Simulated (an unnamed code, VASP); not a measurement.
## CrO2 in VASP and in the unnamed code

File INCAR:

```
SYSTEM = CrO2
ALGO = Normal
EDIFF = 1E-6
ENCUT = 520
GGA = PE
ISIF = 2
ISMEAR = 0
ISPIN = 2
LASPH = .TRUE.
LCHARG = .TRUE.
LELF = .TRUE.
LMAXMIX = 4
LORBIT = 11
LREAL = .FALSE.
LVHAR = .TRUE.
LWAVE = .FALSE.
MAGMOM = 2 -2 0 0 0 0
NBANDS = 37
NELM = 150
PREC = Accurate
SIGMA = 0.05
```

KPOINTS

```
k-points
0
G
  6 6 10
  0 0 0
```

Contents of POSCAR:

```
CrO2
1.0
    4.4439090576      0.0000000000      0.0000000000
    0.0000000000      4.4439090576      0.0000000000
    0.0000000000      0.0000000000      2.9217460561
Cr O
2 4
Direct
    0.0000000000      0.0000000000      0.0000000000
    0.5000000000      0.5000000000      0.5000000000
    0.3036626104      0.3036626104      0.0000000000
    0.1963373896      0.8036626104      0.5000000000
    0.6963373896      0.6963373896      0.0000000000
    0.8036626104      0.1963373896      0.5000000000
```

Input for the unnamed code:

```yaml
crystal:
  lattice:
    - [4.4439090576, 0.0, 0.0]
    - [0.0, 4.4439090576, 0.0]
    - [0.0, 0.0, 2.9217460561]
  atoms:
    - { symbol: Cr, position: [0.0, 0.0, 0.0], spin: 2.0 }
    - { symbol: Cr, position: [0.5, 0.5, 0.5], spin: -2.0 }
    - { symbol: O, position: [0.3036626104, 0.3036626104, 0.0] }
    - { symbol: O, position: [0.1963373896, 0.8036626104, 0.5] }
    - { symbol: O, position: [0.6963373896, 0.6963373896, 0.0] }
    - { symbol: O, position: [0.8036626104, 0.1963373896, 0.5] }
basis:
  ecutwfc: 420
  ecutrho_ratio: 4
kpoints:
  mp_grid: { grid: [6, 6, 10] }
hamiltonian:
  xc: pbe
scf:
  occupations: { method: gaussian, width: 0.05 }
  lower_state_search: "off"
output:
  forces: true
  stress: true
  eigenvalues: true
  populations: true
magnetization:
  spin_polarized: true
```

Alike in both runs: task single point; functional PBE; k mesh 6 × 6 × 10; occupations gaussian, width 0.05 eV; collinear spin.

|  | VASP | unnamed code |
| --- | --- | --- |
| version | VASP 6.6.1 | unnamed code |
| potentials or method | VASP PAW PBE potentials, release 64 (Cr_pv, O) | scalar-relativistic, plane waves, PAW |
| plane-wave cutoff (eV) | 520 | 420 |
| valence electrons in the cell | 48 | 52 |

The unnamed code gave:

```
gap on the k mesh at the Fermi level (eV)                     : none
pressure (GPa)                                                : -0.8
traceless stress, the component that is largest in VASP (GPa) : -2.33
rms of the force components (eV/Å)                            : 0.078
net moment per atom (μB)                                      : 0.00
size of the moment on the site where the two differ most (μB) : 1.53
```

**Question.** Estimate VASP's values.

**Answer.** gap on the k mesh at the Fermi level (eV): none; pressure (GPa): -0.4; traceless stress, the component that is largest in VASP (GPa): -2.23; rms of the force components (eV/Å): 0.072; net moment per atom (μB): 0.00; size of the moment on the site where the two differ most (μB): 1.81.

Site moments also hang on the region over which each program counts them. Atom by atom the forces differ by 0.006 eV/Å (rms over components). A gap of «none» marks a metal or a gap that the smearing closes. VASP's potentials hold 48 valence electrons a cell and the unnamed code's 52, so a difference there can come from the potentials and not from the codes.

Cost of the runs:

- unnamed code: 15 s of wall time on 4 threads of an Arm Neoverse N1, started by `dft run input.yaml --threads 4 --pin off --max-ram 10240MiB --backend cpu --events-out ev --progress --plain --runs-dir out`.

Each time is that of a single run on a shared host, so it is rough. A time includes anything else that the run computed. The unnamed code was a development build. These times show the scale of the cost.
